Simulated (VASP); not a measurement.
# AlBSb3P2 (P3m1) in VASP: notebook

The runs below take AlBSb3P2 through single point, with PBE.

Program: VASP 6.6.1. These are calculated values, not measurements. Logs are shortened: lines on timing, memory, paths and dates and some standing lists are left out, and cuts for length are marked.

**1. The cell of the first run**

It takes space group P3m1 (No. 156, trigonal). Conventional cell: a = 3.578 Å, b = 3.578 Å, c = 13.945 Å, α = 90.00°, β = 90.00°, γ = 120.00°. Within 3.2 Å of Al (site symmetry 3m) lie 1 P at 2.39 Å and 3 Sb at 2.70 Å. B (site symmetry 3m) has 4 P at 1.97 to 2.15 Å within 2.6 Å. Within 3.4 Å of Sb (site symmetry 3m) lie 3 P at 2.59 Å and 3 Sb at 3.14 Å. Within 3.6 Å of Sb (site symmetry 3m) lie 3 Al at 2.70 Å and 6 Sb at 3.58 Å. Within 4.1 Å of Sb (site symmetry 3m) lie 12 Sb at 3.14 to 3.91 Å. P (site symmetry 3m) has 1 B at 1.97 Å and 3 Sb at 2.59 Å within 2.6 Å. P (site symmetry 3m) has 3 B at 2.15 Å and 1 Al at 2.39 Å within 2.8 Å.

**2. Single point, PBE**

Contents of INCAR:

```
  PREC = Accurate
  ENCUT = 500
  EDIFF = 1E-6
  ISMEAR = 0
  SIGMA = 0.1
  LREAL = F
  LASPH = T
  NELM = 120
  ALGO = Normal
  ISIF = 2
  LWAVE = F
  LCHARG = T
  GGA = PE
  LELF = T
  LVHAR = T
  NBANDS = 24
  GGA_COMPAT = F
```

Contents of KPOINTS:

```
Automatic mesh
0
Gamma
  6 6 2
```

Contents of POSCAR:

```
AlBSb3P2
1.0
    3.5781562497      0.0000000000      0.0000000000
   -1.7890781249      3.0987742110      0.0000000000
    0.0000000000      0.0000000000     13.9449941732
Al B Sb P
1 1 3 2
Direct
    0.0000000000      0.0000000000      0.0446987481
    0.3333333333      0.6666666667      0.2595562451
    0.6666666667      0.3333333333      0.5125243044
    0.3333333333      0.6666666667      0.9201173485
    0.0000000000      0.0000000000      0.6817983308
    0.3333333333      0.6666666667      0.4008899126
    0.0000000000      0.0000000000      0.2164151104
```

Potentials or basis: VASP PAW PBE potentials, release 64 (Al, B, Sb, P).

Run with:

```console
> cat potpaw_PBE.64/Al/POTCAR potpaw_PBE.64/B/POTCAR potpaw_PBE.64/Sb/POTCAR potpaw_PBE.64/P/POTCAR > POTCAR
> mpirun -np 1 vasp_std > vasp.out
```

OUTCAR:

```text
PREC = Accurate
   ENCUT = 500
   EDIFF = 1E-6
   ISMEAR = 0
   LREAL = F
   LASPH = T
   NELM = 120
   ISIF = 2
   GGA = PE

 ion  position               nearest neighbor table
   1  0.000  0.000  0.045-   7 2.39   4 2.70   4 2.70   4 2.70
   2  0.333  0.667  0.260-   6 1.97   7 2.15   7 2.15   7 2.15
   3  0.667  0.333  0.513-   6 2.59   6 2.59   6 2.59   5 3.14   5 3.14   5 3.14
   4  0.333  0.667  0.920-   1 2.70   1 2.70   1 2.70
   5  0.000  0.000  0.682-   3 3.14   3 3.14   3 3.14
   6  0.333  0.667  0.401-   2 1.97   3 2.59   3 2.59   3 2.59
   7  0.000  0.000  0.216-   2 2.15   2 2.15   2 2.15   1 2.39

  LATTYP: Found a hexagonal cell.
 ALAT       =     3.5781562497
 C/A-ratio  =     3.8972569111

  Lattice vectors:

 A1 = (   3.5781562497,   0.0000000000,   0.0000000000)
 A2 = (  -1.7890781249,   3.0987742110,   0.0000000000)
 A3 = (   0.0000000000,   0.0000000000,  13.9449941732)

Analysis of symmetry for initial positions (statically):
=====================================================================
 Subroutine PRICEL returns:
 Original cell was already a primitive cell.

 Routine SETGRP: Setting up the symmetry group for a
 hexagonal supercell.

 Subroutine GETGRP returns: Found  6 space group operations
 (whereof  6 operations were pure point group operations)
 out of a pool of 24 trial point group operations.

The static configuration has the point symmetry C_3v.

Analysis of symmetry for dynamics (positions and initial velocities):
=====================================================================
 Subroutine PRICEL returns:
 Original cell was already a primitive cell.

 Routine SETGRP: Setting up the symmetry group for a
 hexagonal supercell.

 Subroutine GETGRP returns: Found  6 space group operations
 (whereof  6 operations were pure point group operations)
 out of a pool of 24 trial point group operations.

The dynamic configuration has the point symmetry C_3v.

 Subroutine INISYM returns: Found  6 space group operations
 (whereof  6 operations are pure point group operations),
 and found     1 'primitive' translations

----------------------------------------------------------------------------------------

                                     Primitive cell

  volume of cell :     154.6207

  direct lattice vectors                    reciprocal lattice vectors
     3.578156250  0.000000000  0.000000000     0.279473542  0.161354125  0.000000000
    -1.789078125  3.098774211  0.000000000     0.000000000  0.322708249  0.000000000
     0.000000000  0.000000000 13.944994173     0.000000000  0.000000000  0.071710320

  length of vectors
     3.578156250  3.578156250 13.944994173     0.322708249  0.322708249  0.071710320

  position of ions in fractional coordinates (direct lattice)
     0.000000000  0.000000000  0.044698748
     0.333333333  0.666666667  0.259556245
     0.666666667  0.333333333  0.512524304
     0.333333333  0.666666667  0.920117348
     0.000000000  0.000000000  0.681798331
     0.333333333  0.666666667  0.400889913
     0.000000000  0.000000000  0.216415110

  ion indices of the primitive-cell ions
   primitive index   ion index
                 1           1
                 2           2
                 3           3
                 4           4
                 5           5
                 6           6
                 7           7

----------------------------------------------------------------------------------------

 KPOINTS: Automatic mesh

Automatic generation of k-mesh.
 Grid dimensions read from file:
 generate k-points for:    6    6    2

 Generating k-lattice:

  Cartesian coordinates                     Fractional coordinates (reciprocal lattice)
     0.046578924  0.026892354  0.000000000     0.166666667  0.000000000  0.000000000
     0.000000000  0.053784708  0.000000000     0.000000000  0.166666667  0.000000000
     0.000000000  0.000000000  0.035855160     0.000000000  0.000000000  0.500000000

  Length of vectors
     0.053784708  0.053784708  0.035855160

  Shift w.r.t. Gamma in fractional coordinates (k-lattice)
     0.000000000  0.000000000  0.000000000

 Subroutine IBZKPT returns following result:
 ===========================================

 Found     14 irreducible k-points:

 Following reciprocal coordinates:
            Coordinates               Weight
  0.000000  0.000000  0.000000      1.000000
  0.166667  0.000000  0.000000      6.000000
  0.333333  0.000000  0.000000      6.000000
  0.500000  0.000000  0.000000      3.000000
  0.166667  0.166667  0.000000      6.000000
  0.333333  0.166667  0.000000     12.000000
  0.333333  0.333333  0.000000      2.000000
  0.000000  0.000000  0.500000      1.000000
  0.166667  0.000000  0.500000      6.000000
  0.333333  0.000000  0.500000      6.000000
  0.500000  0.000000  0.500000      3.000000
  0.166667  0.166667  0.500000      6.000000
  0.333333  0.166667  0.500000     12.000000
  0.333333  0.333333  0.500000      2.000000
   k-points           NKPTS =     14   k-points in BZ     NKDIM =     14   number of bands    NBANDS=     24
   number of dos      NEDOS =    301   number of ions     NIONS =      7
   total plane-waves  NPLWV =  84672
   dimension x,y,z NGX =    28 NGY =   28 NGZ =  108
   dimension x,y,z NGXF=    56 NGYF=   56 NGZF=  216
   ions per type =               1   1   3   2
   NGX,Y,Z   is equivalent  to a cutoff of  13.01, 13.01, 12.88 a.u.
   NGXF,Y,Z  is equivalent  to a cutoff of  26.02, 26.02, 25.75 a.u.
 SYSTEM =  unknown system
   PREC   = accura    normal or accurate (medium, high low for compatibility)
   ISTART =      0    job   : 0-new  1-cont  2-samecut
   ICHARG =      2    charge: 1-file 2-atom 10-const
   ISPIN  =      1    spin polarized calculation?
   LNONCOLLINEAR =      F non collinear calculations
   LSORBIT =      F    spin-orbit coupling
   LASPH  =      T    aspherical Exc in radial PAW
   ENCUT  =  500.0 eV  36.75 Ry    6.06 a.u.   6.52  6.52 25.42*2*pi/ulx,y,z
   NELM   =    120;   NELMIN=  2; NELMDL= -5     # of ELM steps
   EDIFF  = 0.1E-05   stopping-criterion for ELM
   LREAL  =      F    real-space projection
   EDIFFG = 0.1E-04   stopping-criterion for IOM
   NSW    =      0    number of steps for IOM
   IBRION =     -1    ionic relax: 0-MD 1-quasi-New 2-CG
   NFREE  =      0    steps in history (QN), initial steepest desc. (CG)
   ISIF   =      2    stress and relaxation
   ISYM   =      2    0-nonsym 1-usesym 2-fastsym
   POTIM  = 0.5000    time-step for ionic-motion
   TEBEG  =    0.0;   TEEND  =   0.0 temperature during run
   PSTRESS=    0.0 pullay stress
   NELECT =      31.0000    total number of electrons
   NUPDOWN=      -1.0000    fix difference up-down
   EMIN   =  10.00;   EMAX   =-10.00  energy-range for DOS
   EFERMI =   0.00;   METHOD = LEGACY
   ISMEAR =     0;   SIGMA  =   0.10  broadening in eV -4-tet -1-fermi 0-gaus
   EFERMI_NEDOS =   21; number of points for ismear=-14 and -15
   IALGO  =     38    algorithm
   IMIX   =      4    mixing-type and parameters
     AMIX     =   0.40;   BMIX     =  1.00
     AMIX_MAG =   1.60;   BMIX_MAG =  1.00
  volume/ion in A,a.u.               =      22.09       149.06
  Fermi-wavevector in a.u.,A,eV,Ry     =   0.958163  1.810666 12.491195  0.918077
  Thomas-Fermi vector in A             =   2.087246
   LORBIT       =      0    0 simple, 1 ext, 2 COOP (PROOUT), +10 PAW based schemes
   GGA     = PE    functional components
   LHFCALC =     F    Hartree Fock is set to
   AEXX    =    0.0000 exact exchange contribution
   IVDW    =     0    specifies the selected vdW correction
   LEPSILON=     F    determine dielectric tensor
   LRPA    =     F    only Hartree local field effects (RPA)
 non-spin polarized calculation
 Gauss-broadening in eV      SIGMA  =   0.10
  energy-cutoff  :      500.00
  volume of cell :      154.62
 maximum number of plane-waves:      3974
 NGX is ok and might be reduce to    28

 number of electron      30.9999999 magnetization

 Free energy of the ion-electron system (eV)
  ---------------------------------------------------
  ext. energy  EPLUGINS =         0.00000000
  ---------------------------------------------------
  free energy    TOTEN  =       -32.00331673 eV

  energy without entropy =      -31.96527156  energy(sigma->0) =      -31.98429414

 E-fermi :   6.9023     XC(G=0):  -9.7612

 val. band max:        6.8970730009   @ k =   0.5000   0.0000   0.5000
 cond. band min:       6.9052542404   @ k =   0.1667   0.1667   0.0000
 fundamental gap:      0.0081812395
 Fermi energy:         6.9022871228

 k-point     1 :       0.0000    0.0000    0.0000
  band No.  band energies     occupation
      1      -7.3872      2.00000
      2      -6.2429      2.00000
      3      -4.6838      2.00000
      4      -3.9316      2.00000
      5      -1.7657      2.00000
      6       1.1838      2.00000
[... 16 lines left out ...]
     23      10.7947      0.00000
     24      10.7947      0.00000

 k-point     2 :       0.1667    0.0000    0.0000
  band No.  band energies     occupation
      1      -7.0214      2.00000
      2      -5.8924      2.00000
      3      -4.2865      2.00000
      4      -3.5770      2.00000
      5      -1.5604      2.00000
      6       1.3719      2.00000
[... 16 lines left out ...]
     23      11.0776      0.00000
     24      11.2903      0.00000

 k-point     3 :       0.3333    0.0000    0.0000
  band No.  band energies     occupation
      1      -5.9984      2.00000
      2      -4.9281      2.00000
      3      -3.1993      2.00000
      4      -2.7553      2.00000
      5      -1.4040      2.00000
      6       0.2320      2.00000
[... 16 lines left out ...]
     23      10.2913      0.00000
     24      10.8406      0.00000
[... 244 lines left out ...]
 k-point    13 :       0.3333    0.1667    0.5000
  band No.  band energies     occupation
      1      -5.1344      2.00000
      2      -4.2375      2.00000
      3      -2.7222      2.00000
      4      -2.1459      2.00000
      5      -1.3359      2.00000
      6      -0.6729      2.00000
[... 16 lines left out ...]
     23      10.4245      0.00000
     24      11.2207      0.00000

 k-point    14 :       0.3333    0.3333    0.5000
  band No.  band energies     occupation
      1      -4.2904      2.00000
      2      -4.1069      2.00000
      3      -2.5988      2.00000
      4      -1.5172      2.00000
      5      -1.2525      2.00000
      6      -1.0436      2.00000
[... 16 lines left out ...]
     23      10.5771      0.00000
     24      11.8880      0.00000

------------------------ aborting loop because EDIFF is reached ----------------------------------------

  FORCE on cell =-STRESS in cart. coord.  units (eV):
  Direction    XX          YY          ZZ          XY          YZ          ZX
  --------------------------------------------------------------------------------------
  -------------------------------------------------------------------------------------
  Total       -0.0263512     -0.0263512      0.8827172      0.0000000      0.0000000      0.0000000
  in kB       -0.2730503     -0.2730503      9.1467030      0.0000000      0.0000000      0.0000000
  external PRESSURE =       2.8668675 kB  Pullay stress =       0.0000000 kB

 VOLUME and BASIS-vectors are now :
 -----------------------------------------------------------------------------
  energy-cutoff  :      500.00
  volume of cell :      154.62
      direct lattice vectors                 reciprocal lattice vectors
     3.578156250  0.000000000  0.000000000     0.279473542  0.161354125  0.000000000
    -1.789078125  3.098774211  0.000000000     0.000000000  0.322708249  0.000000000
     0.000000000  0.000000000 13.944994173     0.000000000  0.000000000  0.071710320

 POSITION                                       TOTAL-FORCE (eV/Angst)
 -----------------------------------------------------------------------------------
      0.00000      0.00000      0.62332        -0.000000      0.000000      0.079467
     -0.00000      2.06585      3.61951        -0.000000      0.000000      0.019791
      1.78908      1.03292      7.14715         0.000000      0.000000     -0.151046
     -0.00000      2.06585     12.83103         0.000000     -0.000000     -0.138748
      0.00000      0.00000      9.50767        -0.000000      0.000000      0.355861
     -0.00000      2.06585      5.59041         0.000000      0.000000     -0.177737
      0.00000      0.00000      3.01791        -0.000000      0.000000      0.012411
 -----------------------------------------------------------------------------------
    total drift:                                0.000000     -0.000000      0.000092

  FREE ENERGIE OF THE ION-ELECTRON SYSTEM (eV)
  ---------------------------------------------------
  free  energy   TOTEN  =       -32.0033167326 eV

  energy  without entropy=      -31.9652715555  energy(sigma->0) =      -31.98429414
```

Run time: 94 s. Hardware: 1 thread of Intel Xeon 8481C, shared host; peak memory 0.3 GiB.

Results:

* Free energy: -32.0033 eV
* Pressure: 0.3 GPa
* Largest force: 0.356 eV/Å
* Band gap on the k mesh: zero (an odd number of electrons rules out a gap without spin polarisation)

Forces in eV/Å, atoms in the order of the input:
```
Al   0.000  0.000  0.079
B    0.000  0.000  0.020
Sb   0.000  0.000 -0.151
Sb   0.000  0.000 -0.139
Sb   0.000  0.000  0.356
P    0.000  0.000 -0.178
P    0.000  0.000  0.012
```

Stress tensor (GPa, compression positive):
```
-0.03  0.00  0.00
 0.00 -0.03  0.00
 0.00  0.00  0.91
```

Levels at points of the mesh, in eV from the Fermi level:
```tsv
k point	band 11	band 12	band 13	band 14	band 15	band 16	band 17	band 18	band 19	band 20
(0.00, 0.00, 0.00)	-0.50	-0.50	-0.02	0.95	2.15	2.15	2.38	2.38	2.81	2.81
(0.50, 0.00, 0.00)	-3.74	-2.50	-2.35	-1.97	-1.12	-0.04	0.45	0.87	0.96	1.74
(0.00, 0.00, 0.50)	-0.50	-0.50	0.89	1.04	2.12	2.12	2.34	2.44	2.44	2.79
(0.50, 0.00, 0.50)	-3.77	-2.50	-2.35	-2.26	-0.78	-0.01	0.43	0.89	0.98	1.55
```

Caveat: spin-orbit coupling is left out, which moves the levels of the heavy elements; this functional lacks dispersion, which binds layers or chains, so the pressure and a relaxed spacing across them are unreliable; an odd number of electrons without spin polarisation forces a metal; a magnetic or distorted state may lie lower.

**3. Single point, PBE**

This run uses another cell than the first one, of 22.62 Å³/atom.

Contents of INCAR:

```
SYSTEM = AlBSb3P2
PREC = Accurate ; ENCUT = 500
EDIFF = 1E-6 ; ISMEAR = 0
SIGMA = 0.2 ; LREAL = .FALSE.
LASPH = .TRUE. ; NELM = 120
ALGO = Normal ; ISIF = 2
LWAVE = .FALSE. ; LCHARG = .FALSE.
GGA = PE ; NBANDS = 24
GGA_COMPAT = .FALSE.
```

Contents of KPOINTS:

```
regular mesh
0
G
  6 6 2
  0 0 0
```

Contents of POSCAR:

```
AlBSb3P2
1.0
    3.2855810943      0.0000000000      0.0000000000
   -1.6427905471      2.8453966939      0.0000000000
    0.0000000000      0.0000000000     16.9358613587
Al B Sb P
1 1 3 2
Direct
    0.3333333333      0.6666666667      0.0818765137
    0.0000000000      0.0000000000      0.4475628385
    0.6666666667      0.3333333333      0.6855603657
    0.3333333333      0.6666666667      0.8543533409
    0.6666666667      0.3333333333      0.2167792397
    0.0000000000      0.0000000000      0.9952039068
    0.3333333333      0.6666666667      0.4476637947
```

Potentials or basis: VASP PAW PBE potentials, release 64 (Al, B, Sb, P).

Run with:

```console
> cat potpaw_PBE.64/Al/POTCAR potpaw_PBE.64/B/POTCAR potpaw_PBE.64/Sb/POTCAR potpaw_PBE.64/P/POTCAR > POTCAR
> mpirun -np 1 vasp_std > vasp.out
```

It took 53 s on 1 thread of Intel Xeon 8481C, shared host; peak memory 0.28 GiB.

It converged, with:

| Property | Result |
| --- | --- |
| Free energy | -32.3884 eV |
| Pressure | 0.2 GPa |
| Largest force | 0.329 eV/Å |
| Band gap on the k mesh | zero (an odd number of electrons rules out a gap without spin polarisation) |

Forces on the atoms (eV/Å):
```
Al   0.000  0.000  0.174
B    0.000  0.000  0.005
Sb   0.000  0.000  0.329
Sb   0.000  0.000 -0.287
Sb   0.000  0.000 -0.176
P    0.000  0.000 -0.051
P    0.000  0.000  0.007
```

Stress tensor (GPa, compression positive):
```
 1.06  0.00  0.00
 0.00  1.06  0.00
 0.00  0.00 -1.52
```

Levels at points of the mesh, in eV from the Fermi level:
| k point | band 13 | band 14 | band 15 | band 16 | band 17 | band 18 | band 19 | band 20 |
| --- | --- | --- | --- | --- | --- | --- | --- | --- |
| (0.00, 0.00, 0.00) | 1.54 | 1.69 | 3.47 | 3.83 | 3.83 | 4.19 | 4.90 | 4.90 |
| (0.50, 0.00, 0.00) | -1.70 | -1.44 | -0.56 | -0.26 | 1.02 | 1.58 | 1.73 | 1.88 |
| (0.00, 0.00, 0.50) | 1.54 | 1.54 | 3.83 | 3.83 | 4.04 | 4.35 | 4.90 | 4.90 |
| (0.50, 0.00, 0.50) | -1.79 | -1.32 | -0.56 | -0.08 | 0.69 | 1.51 | 1.73 | 1.98 |

Caveat: the k points lie up to 0.37 Å⁻¹ apart, too coarse for converged energies and pressures of a metal; spin-orbit coupling is left out, which moves the levels of the heavy elements; this functional lacks dispersion, which binds layers or chains, so the pressure and a relaxed spacing across them are unreliable; an odd number of electrons without spin polarisation forces a metal; a magnetic or distorted state may lie lower.

(Part 1 of 2 ends here.)

The gap in the log of VASP goes by the Fermi energy; the results here count the filled bands.